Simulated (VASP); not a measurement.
# ZnSe in VASP: further runs

The runs below take ZnSe through single point, with PBE+D3(BJ).

All numbers are computed with VASP 6.6.1; they aren't measurements. Logs are shortened: lines on timing, memory, paths and dates and some standing lists are left out, and cuts for length are marked.

### 1 The cell of the first run

The cell holds a slab with vacuum, 4 atoms: a = 4.065 Å, b = 4.065 Å, c = 18.012 Å, α = 90.00°, β = 90.00°, γ = 120.00°.

### 2 Single point, PBE+D3(BJ) (layers slid over each other)

Contents of INCAR:

```
  ALGO = Normal
  DIPOL = 0.5 0.5 0.382
  EDIFF = 1E-6
  ENCUT = 400
  GGA = PE
  GGA_COMPAT = False
  IDIPOL = 3
  ISIF = 2
  ISMEAR = 0
  IVDW = 12
  LASPH = True
  LCHARG = True
  LDIPOL = True
  LELF = True
  LREAL = False
  LVACPOTAV = True
  LVHAR = True
  LWAVE = False
  NBANDS = 26
  NELM = 120
  NELMDL = -8
  PREC = Accurate
  SIGMA = 0.05
```

Contents of KPOINTS:

```
k-points
0
Gamma
  9 9 1
```

Contents of POSCAR:

```
ZnSe
1.0
    4.0653987105      0.0000000000      0.0000000000
   -2.0326993553      3.5207385598      0.0000000000
    0.0000000000      0.0000000000     18.0124956059
Zn Se
2 2
Direct
    0.3333333333      0.6666666667      0.2640526836
    0.1111111111      1.2222222222      0.5142261133
    0.6666666667      0.3333333333      0.2498265703
    0.4444444444      0.8888888889      0.5000000000
```

Potentials or basis: VASP PAW PBE potentials, release 64 (Zn, Se).

Command:

```bash
cat potpaw_PBE.64/Zn/POTCAR potpaw_PBE.64/Se/POTCAR > POTCAR
mpirun -np 1 vasp_std > vasp.out
```

OUTCAR:

```text
EDIFF = 1E-6
   ENCUT = 400
   GGA = PE
   ISIF = 2
   ISMEAR = 0
   IVDW = 12
   LASPH = True
   LREAL = False
   NELM = 120
   NELMDL = -8
   PREC = Accurate
 IVDW          = 12

 ion  position               nearest neighbor table
   1  0.333  0.667  0.264-   3 2.36   3 2.36   3 2.36
   2  0.111  0.222  0.514-   4 2.36   4 2.36   4 2.36
   3  0.667  0.333  0.250-   1 2.36   1 2.36   1 2.36
   4  0.444  0.889  0.500-   2 2.36   2 2.36   2 2.36

  LATTYP: Found a hexagonal cell.
 ALAT       =     4.0653987105
 C/A-ratio  =     4.4306836521

  Lattice vectors:

 A1 = (   4.0653987105,   0.0000000000,   0.0000000000)
 A2 = (  -2.0326993553,   3.5207385598,   0.0000000000)
 A3 = (   0.0000000000,   0.0000000000,  18.0124956059)

Analysis of symmetry for initial positions (statically):
=====================================================================
 Subroutine PRICEL returns:
 Original cell was already a primitive cell.

 Routine SETGRP: Setting up the symmetry group for a
 hexagonal supercell.

 Subroutine GETGRP returns: Found  2 space group operations
 (whereof  2 operations were pure point group operations)
 out of a pool of 24 trial point group operations.

The static configuration has the point symmetry C_1h.

Analysis of symmetry for dynamics (positions and initial velocities):
=====================================================================
 Subroutine PRICEL returns:
 Original cell was already a primitive cell.

 Routine SETGRP: Setting up the symmetry group for a
 hexagonal supercell.

 Subroutine GETGRP returns: Found  2 space group operations
 (whereof  2 operations were pure point group operations)
 out of a pool of 24 trial point group operations.

The dynamic configuration has the point symmetry C_1h.

 Subroutine INISYM returns: Found  2 space group operations
 (whereof  2 operations are pure point group operations),
 and found     1 'primitive' translations

----------------------------------------------------------------------------------------

                                     Primitive cell

  volume of cell :     257.8166

  direct lattice vectors                    reciprocal lattice vectors
     4.065398711  0.000000000  0.000000000     0.245978334  0.142015657  0.000000000
    -2.032699355  3.520738560  0.000000000     0.000000000  0.284031314  0.000000000
     0.000000000  0.000000000 18.012495606     0.000000000  0.000000000  0.055517016

  length of vectors
     4.065398711  4.065398711 18.012495606     0.284031314  0.284031314  0.055517016

  position of ions in fractional coordinates (direct lattice)
     0.333333333  0.666666667  0.264052684
     0.111111111  0.222222222  0.514226113
     0.666666667  0.333333333  0.249826570
     0.444444444  0.888888889  0.500000000

  ion indices of the primitive-cell ions
   primitive index   ion index
                 1           1
                 2           2
                 3           3
                 4           4

----------------------------------------------------------------------------------------

 KPOINTS: k-points

Automatic generation of k-mesh.
 Grid dimensions read from file:
 generate k-points for:    9    9    1

 Generating k-lattice:

  Cartesian coordinates                     Fractional coordinates (reciprocal lattice)
     0.027330926  0.015779517  0.000000000     0.111111111  0.000000000  0.000000000
     0.000000000  0.031559035  0.000000000     0.000000000  0.111111111  0.000000000
     0.000000000  0.000000000  0.055517016     0.000000000  0.000000000  1.000000000

  Length of vectors
     0.031559035  0.031559035  0.055517016

  Shift w.r.t. Gamma in fractional coordinates (k-lattice)
     0.000000000  0.000000000  0.000000000

 Subroutine IBZKPT returns following result:
 ===========================================

 Found     25 irreducible k-points:

 Following reciprocal coordinates:
            Coordinates               Weight
  0.000000  0.000000  0.000000      1.000000
  0.111111 -0.000000  0.000000      4.000000
  0.000000  0.111111  0.000000      2.000000
  0.222222  0.000000  0.000000      4.000000
  0.000000  0.222222  0.000000      2.000000
  0.333333 -0.000000  0.000000      4.000000
[... 16 lines left out ...]
 -0.222222 -0.444444  0.000000      4.000000
  0.444444  0.333333  0.000000      4.000000
   k-points           NKPTS =     25   k-points in BZ     NKDIM =     25   number of bands    NBANDS=     26
   number of dos      NEDOS =    301   number of ions     NIONS =      4
   total plane-waves  NPLWV =  94080
   dimension x,y,z NGX =    28 NGY =   28 NGZ =  120
   dimension x,y,z NGXF=    56 NGYF=   56 NGZF=  240
   ions per type =               2   2
   NGX,Y,Z   is equivalent  to a cutoff of  11.45, 11.45, 11.08 a.u.
   NGXF,Y,Z  is equivalent  to a cutoff of  22.90, 22.90, 22.15 a.u.
 SYSTEM =  unknown system
   PREC   = accura    normal or accurate (medium, high low for compatibility)
   ISTART =      0    job   : 0-new  1-cont  2-samecut
   ICHARG =      2    charge: 1-file 2-atom 10-const
   ISPIN  =      1    spin polarized calculation?
   LNONCOLLINEAR =      F non collinear calculations
   LSORBIT =      F    spin-orbit coupling
   LASPH  =      T    aspherical Exc in radial PAW
   ENCUT  =  400.0 eV  29.40 Ry    5.42 a.u.   6.63  6.63 29.37*2*pi/ulx,y,z
   NELM   =    120;   NELMIN=  2; NELMDL= -8     # of ELM steps
   EDIFF  = 0.1E-05   stopping-criterion for ELM
   LREAL  =      F    real-space projection
   EDIFFG = 0.1E-04   stopping-criterion for IOM
   NSW    =      0    number of steps for IOM
   IBRION =     -1    ionic relax: 0-MD 1-quasi-New 2-CG
   NFREE  =      0    steps in history (QN), initial steepest desc. (CG)
   ISIF   =      2    stress and relaxation
   ISYM   =      2    0-nonsym 1-usesym 2-fastsym
   POTIM  = 0.5000    time-step for ionic-motion
   TEBEG  =    0.0;   TEEND  =   0.0 temperature during run
   PSTRESS=    0.0 pullay stress
   NELECT =      36.0000    total number of electrons
   NUPDOWN=      -1.0000    fix difference up-down
   EMIN   =  10.00;   EMAX   =-10.00  energy-range for DOS
   EFERMI =   0.00;   METHOD = LEGACY
   ISMEAR =     0;   SIGMA  =   0.05  broadening in eV -4-tet -1-fermi 0-gaus
   EFERMI_NEDOS =   21; number of points for ismear=-14 and -15
   IALGO  =     38    algorithm
   IMIX   =      4    mixing-type and parameters
     AMIX     =   0.40;   BMIX     =  1.00
     AMIX_MAG =   1.60;   BMIX_MAG =  1.00
  volume/ion in A,a.u.               =      64.45       434.96
  Fermi-wavevector in a.u.,A,eV,Ry     =   0.849321  1.604985  9.814519  0.721347
  Thomas-Fermi vector in A             =   1.965124
   LORBIT       =      0    0 simple, 1 ext, 2 COOP (PROOUT), +10 PAW based schemes
   GGA     = PE    functional components
   LHFCALC =     F    Hartree Fock is set to
   AEXX    =    0.0000 exact exchange contribution
   IVDW    =    12    specifies the selected vdW correction
   LEPSILON=     F    determine dielectric tensor
   LRPA    =     F    only Hartree local field effects (RPA)
 non-spin polarized calculation
 Gauss-broadening in eV      SIGMA  =   0.05
  energy-cutoff  :      400.00
  volume of cell :      257.82
 maximum number of plane-waves:      4763
   NGX = 13   NGY = 13   NGZ = 59

 number of electron      36.0000008 magnetization

 dipolmoment           0.000000      0.000000     -0.092545 electrons x Angstroem

 Free energy of the ion-electron system (eV)
  ---------------------------------------------------
  ext. energy  EPLUGINS =         0.00000000
  ---------------------------------------------------
  free energy    TOTEN  =       -11.10070888 eV

  energy without entropy =      -11.10070888  energy(sigma->0) =      -11.10070888

 E-fermi :  -2.9019     XC(G=0):  -4.1743

 val. band max:       -3.1238005495   @ k =   0.0000   0.0000   0.0000
 cond. band min:      -1.8646716707   @ k =   0.0000   0.0000   0.0000
 fundamental gap:      1.2591288788
 Fermi energy:        -2.9019125234

 k-point     1 :       0.0000    0.0000    0.0000
  band No.  band energies     occupation
      1     -15.9784      2.00000
      2     -15.3511      2.00000
      3     -10.0771      2.00000
      4     -10.0770      2.00000
      5      -9.6383      2.00000
      6      -9.6380      2.00000
[... 18 lines left out ...]
     25       2.9064      0.00000
     26       3.2219      0.00000

 k-point     2 :       0.1111   -0.0000    0.0000
  band No.  band energies     occupation
      1     -15.9167      2.00000
      2     -15.2894      2.00000
      3     -10.0750      2.00000
      4     -10.0507      2.00000
      5      -9.6526      2.00000
      6      -9.6391      2.00000
[... 18 lines left out ...]
     25       3.1650      0.00000
     26       3.3232      0.00000

 k-point     3 :       0.0000    0.1111    0.0000
  band No.  band energies     occupation
      1     -15.9167      2.00000
      2     -15.2894      2.00000
      3     -10.0750      2.00000
      4     -10.0506      2.00000
      5      -9.6524      2.00000
      6      -9.6393      2.00000
[... 18 lines left out ...]
     25       3.1633      0.00000
     26       3.3725      0.00000

 k-point     4 :       0.2222    0.0000    0.0000
  band No.  band energies     occupation
      1     -15.7529      2.00000
      2     -15.1255      2.00000
      3     -10.0550      2.00000
      4      -9.9813      2.00000
      5      -9.6839      2.00000
      6      -9.6415      2.00000
[... 18 lines left out ...]
     25       3.3412      0.00000
     26       3.7852      0.00000

 k-point     5 :       0.0000    0.2222    0.0000
  band No.  band energies     occupation
      1     -15.7529      2.00000
      2     -15.1256      2.00000
      3     -10.0551      2.00000
      4      -9.9811      2.00000
      5      -9.6838      2.00000
      6      -9.6417      2.00000
[... 18 lines left out ...]
     25       3.2961      0.00000
     26       3.8126      0.00000

 k-point     6 :       0.3333   -0.0000    0.0000
  band No.  band energies     occupation
      1     -15.5509      2.00000
      2     -14.9233      2.00000
      3      -9.9915      2.00000
      4      -9.8969      2.00000
      5      -9.7134      2.00000
      6      -9.6430      2.00000
[... 427 lines left out ...]
 k-point    21 :      -0.4444    0.2222    0.0000
  band No.  band energies     occupation
      1     -15.4586      2.00000
      2     -14.8309      2.00000
      3      -9.9758      2.00000
      4      -9.8335      2.00000
      5      -9.7204      2.00000
      6      -9.6509      2.00000
[... 18 lines left out ...]
     25       3.7072      0.00000
     26       4.3509      0.00000

 k-point    22 :       0.3333    0.2222    0.0000
  band No.  band energies     occupation
      1     -15.3479      2.00000
      2     -14.7202      2.00000
      3      -9.9145      2.00000
      4      -9.7922      2.00000
      5      -9.7273      2.00000
      6      -9.6591      2.00000
[... 18 lines left out ...]
     25       4.4528      0.00000
     26       4.7980      0.00000

 k-point    23 :      -0.2222   -0.4444    0.0000
  band No.  band energies     occupation
      1     -15.3478      2.00000
      2     -14.7203      2.00000
      3      -9.9145      2.00000
      4      -9.7922      2.00000
      5      -9.7272      2.00000
      6      -9.6592      2.00000
[... 18 lines left out ...]
     25       4.4145      0.00000
     26       4.7573      0.00000

 k-point    24 :       0.4444    0.3333    0.0000
  band No.  band energies     occupation
      1     -15.3479      2.00000
      2     -14.7201      2.00000
      3      -9.9144      2.00000
      4      -9.7924      2.00000
      5      -9.7273      2.00000
      6      -9.6590      2.00000
[... 18 lines left out ...]
     25       4.4399      0.00000
     26       4.7186      0.00000

 [... further k-points ...]

------------------------ aborting loop because EDIFF is reached ----------------------------------------

 Edisp (eV)   -0.68635

 E8    (eV) :    -0.2929

  FORCE on cell =-STRESS in cart. coord.  units (eV):
  Direction    XX          YY          ZZ          XY          YZ          ZX
  --------------------------------------------------------------------------------------
  -------------------------------------------------------------------------------------
  Total      -0.05138    -0.01359    -0.64880     0.00000    -0.09288     0.00000
  in kB      -0.31927    -0.08443    -4.03193     0.00000    -0.57717     0.00000
  external pressure =       -1.48 kB  Pullay stress =        0.00 kB

 VOLUME and BASIS-vectors are now :
 -----------------------------------------------------------------------------
  energy-cutoff  :      400.00
  volume of cell :      257.82
      direct lattice vectors                 reciprocal lattice vectors
     4.065398711  0.000000000  0.000000000     0.245978334  0.142015657  0.000000000
    -2.032699355  3.520738560  0.000000000     0.000000000  0.284031314  0.000000000
     0.000000000  0.000000000 18.012495606     0.000000000  0.000000000  0.055517016

 POSITION                                       TOTAL-FORCE (eV/Angst)
 -----------------------------------------------------------------------------------
     -0.00000      2.34716      4.75625        -0.000000      0.008500      0.087110
     -0.00000      0.78239      9.26250        -0.000000      0.002088     -0.039007
      2.03270      1.17358      4.50000        -0.000000      0.014218      0.027809
     -0.00000      3.12955      9.00625         0.000000     -0.024806     -0.075912
 -----------------------------------------------------------------------------------
    total drift:                                0.000001     -0.002700      0.002105

  FREE ENERGIE OF THE ION-ELECTRON SYSTEM (eV)
  ---------------------------------------------------
  free  energy   TOTEN  =       -11.7870637303 eV

  energy  without entropy=      -11.7870637303  energy(sigma->0) =      -11.78706373

 vacuum level on the upper side and lower side of the slab         1.877         3.046
```

It took 6.1 min on 1 thread of Intel Xeon 8259CL, shared host; peak memory 0.36 GiB.

What came out:

| Item | Value |
| --- | --- |
| Free energy | -11.7871 eV |
| Largest force | 0.088 eV/Å |
| Band gap on the k mesh | 1.26 eV |
| Dispersion energy per atom | -0.172 eV |

Forces in eV/Å, atoms in the order of the input:
```
Zn   0.000  0.009  0.087
Zn   0.000  0.002 -0.039
Se   0.000  0.014  0.028
Se   0.000 -0.025 -0.076
```

Caveat: the cell differs from its parent crystal (layers slid over each other).

(Continued in part 2 of 2.)
